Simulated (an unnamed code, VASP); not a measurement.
One calculation of ZnSnP2, two programs

The input POSCAR:

```
ZnSnP2
1.0
   -2.8806193441      2.8806193441      5.7746478976
    2.8806193441     -2.8806193441      5.7746478976
    2.8806193441      2.8806193441     -5.7746478976
Zn Sn P
2 2 4
Direct
    0.7500000000      0.2500000000      0.5000000000
    0.0000000000      0.0000000000      0.0000000000
    0.2500000000      0.7500000000      0.5000000000
    0.5000000000      0.5000000000      0.0000000000
    0.3750000000      0.3532624373      0.4782624373
    0.6467375627      0.1250000000      0.0217375627
    0.1032624373      0.6250000000      0.9782624373
    0.8750000000      0.8967375627      0.5217375627
```

The input INCAR.step1:

```
PREC = Accurate ; ENCUT = 550
ISMEAR = 0 ; SIGMA = 0.01
LREAL = False ; LASPH = True
NELM = 120 ; NBANDS = 46
GGA = PE ; ALGO = Normal
EDIFF = 1E-5 ; LWAVE = True
LCHARG = False ; GGA_COMPAT = False
```

INCAR.step2

```
PREC = Accurate ; ENCUT = 550
EDIFF = 1E-6 ; ISMEAR = 0
SIGMA = 0.01 ; LREAL = False
LASPH = True ; NELM = 120
ALGO = Normal ; ISIF = 2
LWAVE = False ; LCHARG = False
METAGGA = R2SCAN ; LMIXTAU = True
NBANDS = 46 ; ISTART = 1
GGA_COMPAT = False
```

Contents of KPOINTS:

```
regular mesh
0
Gamma
  6 6 6
```

Input for the unnamed code:

```yaml
crystal:
  lattice:
    - [-2.8806193441, 2.8806193441, 5.7746478976]
    - [2.8806193441, -2.8806193441, 5.7746478976]
    - [2.8806193441, 2.8806193441, -5.7746478976]
  atoms:
    - { symbol: Zn, position: [0.75, 0.25, 0.5] }
    - { symbol: Zn, position: [0.0, 0.0, 0.0] }
    - { symbol: Sn, position: [0.25, 0.75, 0.5] }
    - { symbol: Sn, position: [0.5, 0.5, 0.0] }
    - { symbol: P, position: [0.375, 0.3532624373, 0.4782624373] }
    - { symbol: P, position: [0.6467375627, 0.125, 0.0217375627] }
    - { symbol: P, position: [0.1032624373, 0.625, 0.9782624373] }
    - { symbol: P, position: [0.875, 0.8967375627, 0.5217375627] }
kpoints:
  mp_grid: { grid: [6, 6, 6] }
hamiltonian:
  xc: r2scan
scf:
  occupations: { method: fixed }
  n_extra_bands: 6
output:
  forces: true
  stress: true
  eigenvalues: true
```

Alike in both runs: task single point; functional r2SCAN; k mesh 6 × 6 × 6; no spin polarisation.

|  | VASP | unnamed code |
| --- | --- | --- |
| version | VASP 6.6.1 | unnamed code |
| potentials or method | VASP PAW PBE potentials, release 64 (Zn, Sn_d, P) | plane waves, PAW |
| plane-wave cutoff (eV) | 550 | 500 |
| occupations | gaussian, width 0.01 eV | fixed |
| valence electrons in the cell | 72 | 72 |

VASP gave:

```
gap on the k mesh at the Fermi level (eV) : 0.92
pressure (GPa)                            : -4.0
rms of the force components (eV/Å)        : 0.057
```

Which values does the unnamed code return?

gap on the k mesh at the Fermi level (eV): 0.92; pressure (GPa): -3.9; rms of the force components (eV/Å): 0.052.

VASP's potentials were made for PBE, not for r2SCAN. Atom by atom the forces differ by 0.006 eV/Å (rms over components).

How long it took:

|  | unnamed code | VASP |
| --- | --- | --- |
| wall time | 31 s | not given |
| run on | 2 threads | 1 core |
| processor | Arm Neoverse V1 | virtual AMD Turin |
| launch command | `dft run input.yaml --threads 2 --pin off --max-ram 3686MiB --backend cpu --events-out ev --progress --plain --runs-dir out` | `mpirun -np 1 vasp_std > vasp.out` |

Each run was timed once on a host shared with other jobs, which can slow it. A time includes anything else that the run computed. The unnamed code was a development build.
